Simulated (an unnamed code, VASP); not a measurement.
## One calculation of WSe2, two programs

```
W Se
1.0
     3.24813    0.00000    0.00000
    -1.62407    2.87037    0.00000
     0.00000    0.00000   31.23778
W Se
1 2
Direct
  0.33415 0.66829 0.28811
  0.66626 0.33252 0.34166
  0.66626 0.33252 0.23456
```

Change from the starting cell: uniaxial_x strain -2.0%.

Alike in both runs: task single point; functional PBE; k mesh 12 × 12 × 1; occupations fermi-dirac, width 0.02 eV; no spin polarisation.

```csv
,VASP,unnamed code
version,VASP 6.6.1,unnamed code
potentials or method,"VASP PAW PBE potentials, release 64 (W_sv, Se)","plane waves, PAW"
plane-wave cutoff (eV),520,420
valence electrons in the cell,26,46
```

The unnamed code gave:

* gap on the k mesh at the Fermi level (eV): 1.66
* rms of the force components (eV/Å): 0.165

Q: Which values does VASP return?

A: gap on the k mesh at the Fermi level (eV): 1.66; rms of the force components (eV/Å): 0.189.

Atom by atom the forces differ by 0.023 eV/Å (rms over components). VASP's potentials hold 26 valence electrons a cell and the unnamed code's 46, so a difference there can come from the potentials and not from the codes.

Neither program's run includes spin-orbit coupling.

Time and hardware:

|  | VASP | unnamed code |
| --- | --- | --- |
| wall time | not given | 13 s |
| run on | 1 core | 2 threads |
| processor | Intel Xeon 6975P-C (Granite Rapids) | AMD EPYC 7R13 (Zen 3) |
| launch command | `mpirun -np 1 vasp_std > vasp.out` | `dft run input.yaml --threads 2 --pin off --max-ram 20275MiB --backend cpu --events-out ev --progress --plain --runs-dir out` |

Each time is that of a single run on a host shared with other jobs, which can slow it. A run may also have computed things that aren't shown. The unnamed code was a development build. These times show the scale of the cost.
